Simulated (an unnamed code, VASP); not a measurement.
## CuI in VASP and in the unnamed code

```
CELL_PARAMETERS angstrom
3.73317 -3.71109 0.00000
3.73317 3.71109 0.00000
0.00000 0.00000 4.30700
ATOMIC_POSITIONS crystal
Cu 0.42044 0.57956 0.75000
Cu 0.57956 0.42044 0.25000
I 0.77004 0.22996 0.75000
I 0.22996 0.77004 0.25000
```

Alike in both runs: task relaxation of cell and atoms; functional PBEsol; dispersion D3(BJ); k mesh 4 × 4 × 4; no spin polarisation.

|  | VASP | unnamed code |
| --- | --- | --- |
| version | VASP 6.6.1 | unnamed code |
| potentials or method | VASP PAW PBE potentials, release 64 (Cu, I), cutoff 600 eV | plane waves, PAW |
| occupations | gaussian, width 0.01 eV | fixed |
| valence electrons in the cell | 36 | 72 |

VASP gave:

```
relaxed volume (Å³/atom)                                                      : 22.44
relaxed length of the cell vector where the two differ most in proportion (Å) : 4.385
```

Estimate the unnamed code's values.

relaxed volume (Å³/atom): 22.44; relaxed length of the cell vector where the two differ most in proportion (Å): 4.375.

VASP's potentials were made for PBE, not for PBEsol. VASP's potentials hold 36 valence electrons a cell and the unnamed code's 72, so a difference there can come from the potentials and not from the codes.

Neither program's run includes spin-orbit coupling. Noted on VASP's run: the volume moved by over 15 %.
